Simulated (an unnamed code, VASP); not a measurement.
**BaS in VASP and in the unnamed code**

Contents of POSCAR:

```
BaS
1.0
    0.0000000000      3.1937508250      3.1937508250
    3.1937508250      0.0000000000      3.1937508250
    3.1937508250      3.1937508250      0.0000000000
Ba S
1 1
Direct
    0.5000000000      0.5000000000      0.5000000000
    0.0000000000      0.0000000000      0.0000000000
```

Contents of INCAR.step1:

```
PREC = Accurate
ENCUT = 520
EDIFF = 1E-5
ISMEAR = 0
SIGMA = 0.05
LREAL = F
LASPH = T
NELM = 80
ALGO = Normal
ISIF = 2
LWAVE = T
LCHARG = F
NBANDS = 15
GGA = PE
```

Contents of INCAR.step2:

```
PREC = Accurate
ENCUT = 520
EDIFF = 1E-6
ISMEAR = 0
SIGMA = 0.05
LREAL = F
LASPH = T
NELM = 80
ALGO = Normal
ISIF = 2
LWAVE = F
LCHARG = F
GGA = PE
LHFCALC = T
HFSCREEN = 0.2079
PRECFOCK = Normal
NBANDS = 15
ISTART = 1
```

KPOINTS

```
Automatic mesh
0
Gamma
  4 4 4
```

Input for the unnamed code:

```yaml
crystal:
  lattice:
    - [0.0, 3.193750825, 3.193750825]
    - [3.193750825, 0.0, 3.193750825]
    - [3.193750825, 3.193750825, 0.0]
  atoms:
    - { symbol: Ba, position: [0.5, 0.5, 0.5] }
    - { symbol: S, position: [0.0, 0.0, 0.0] }
basis:
  ecutwfc: 420
  ecutrho_ratio: 4
kpoints:
  mp_grid: { grid: [4, 4, 4] }
hamiltonian:
  xc: hse06
scf:
  occupations: { method: gaussian, width: 0.05 }
  n_extra_bands: 9
output:
  forces: true
  stress: true
  eigenvalues: true
  populations: true
  dos: { projected: true, de: 0.02 }
```

Alike in both runs: task single point; functional HSE06; k mesh 4 × 4 × 4; occupations gaussian, width 0.05 eV; no spin polarisation.

```csv
,VASP,unnamed code
version,VASP 6.6.1,unnamed code
potentials or method,"VASP PAW PBE potentials, release 64 (Ba_sv, S)","scalar-relativistic, plane waves, PAW"
plane-wave cutoff (eV),520,420
valence electrons in the cell,16,16
```

The unnamed code gave:

```
gap on the k mesh at the Fermi level (eV) : 3.11
least direct gap on the mesh (eV)         : 3.24
pressure (GPa)                            : 0.5
```

Q: Estimate VASP's values.

A: gap on the k mesh at the Fermi level (eV): 3.02; least direct gap on the mesh (eV): 3.18; pressure (GPa): 1.0.

With one functional, cell and mesh, what is left measures potentials, basis and numerics. The unnamed code's warnings: stress exchange threshold loose, stress scf threshold loose.

The k mesh is coarse, so the values compare programs but aren't converged. Spin-orbit coupling is off throughout.

Time and hardware:

- unnamed code: 7.5 s of wall time on 4 threads of an Arm Neoverse V1, started by `dft run input.yaml --threads 4 --pin off --max-ram 8192MiB --backend cpu --events-out ev --progress --plain --runs-dir out`.

Each time is that of a single run on a host shared with other jobs, which can slow it. A run may also have computed things that aren't shown. The unnamed code was a development build.
